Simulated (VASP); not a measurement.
Wanted: the native input for a VASP 6.6.1 run.

```
Task                   : relaxation of cell and atoms
Functional             : r2SCAN
Potentials or basis    : VASP PAW PBE potentials, release 64 (Zr_sv, O)
Cutoff                 : 600 eV
k mesh                 : 12 × 12 × 4
Occupations            : gaussian, width 0.1 eV
Spin                   : no spin polarisation
Dipole correction      : no
Further INCAR settings : ALGO = Normal; EDIFF = 1e-07; IBRION = 2; EDIFFG = -0.01; NSW = 100; ISIF = 3
```

The system is Zr2O.

```
CELL_PARAMETERS angstrom
3.33637 0.00000 0.00000
0.00000 3.33637 0.00000
0.00000 0.00000 10.13079
ATOMIC_POSITIONS crystal
Zr 0.00000 0.50000 0.12543
Zr 0.00000 0.50000 0.62543
Zr 0.50000 0.00000 0.37457
Zr 0.50000 0.00000 0.87457
O 0.00000 0.00000 0.00000
O 0.50000 0.50000 0.50000
```

These files were run (other wordings do the same):

POSCAR

```
Zr2O
1.0
    3.3363692053      0.0000000000      0.0000000000
    0.0000000000      3.3363692053      0.0000000000
    0.0000000000      0.0000000000     10.1307906608
Zr O
4 2
Direct
    0.0000000000      0.5000000000      0.1254339891
    0.0000000000      0.5000000000      0.6254339891
    0.5000000000      0.0000000000      0.3745660109
    0.5000000000      0.0000000000      0.8745660109
    0.0000000000      0.0000000000      0.0000000000
    0.5000000000      0.5000000000      0.5000000000
```

INCAR.step1

```
PREC = Accurate ; ENCUT = 600
ISMEAR = 0 ; SIGMA = 0.1
LREAL = F ; LASPH = T
NELM = 80 ; GGA = PE
ALGO = Normal ; EDIFF = 1E-4
LWAVE = T ; LCHARG = F
KPAR = 4
```

INCAR.step2

```
PREC = Accurate ; ENCUT = 600
EDIFF = 1E-7 ; ISMEAR = 0
SIGMA = 0.1 ; LREAL = F
LASPH = T ; NELM = 80
ALGO = Normal ; ISIF = 3
LWAVE = F ; LCHARG = F
METAGGA = R2SCAN ; LMIXTAU = T
IBRION = 2 ; NSW = 100
EDIFFG = -0.01 ; ISTART = 1
KPAR = 4
```

KPOINTS

```
Automatic mesh
0
Gamma
  12 12 4
```

Potentials or basis: VASP PAW PBE potentials, release 64 (Zr_sv, O).

Command:

```bash
$ cat potpaw_PBE.64/Zr_sv/POTCAR potpaw_PBE.64/O/POTCAR > POTCAR
$ cp INCAR.step1 INCAR
$ mpirun -np 4 vasp_std > vasp.out
$ cp INCAR.step2 INCAR
$ mpirun -np 4 vasp_std > vasp.out
```

It gave:

```
Relaxed volume                        : 18.71 Å³/atom
Relaxed cell                          : a = 3.312 Å, b = 3.312 Å, c = 10.236 Å, α = 90.00°, β = 90.00°, γ = 90.00°
Space group after relaxing (to 0.1 Å) : P4_2/nmc (No. 137)
Energy gained by relaxing             : 1.3 meV/atom
Ionic steps                           : 7
Pressure after relaxing               : 0.0 GPa
Largest force after relaxing          : 0.005 eV/Å
Band gap on the k mesh                : zero (bands 30 and 31 overlap by 0.32 eV)
```

Caveat: the PAW data sets were made with another functional, which shifts forces and pressure a little.

Run time: 21 min on 4 MPI ranks on Intel(R) Xeon(R) 6975P-C (Granite Rapids) (shared host), peak memory 0.49 GiB a rank.
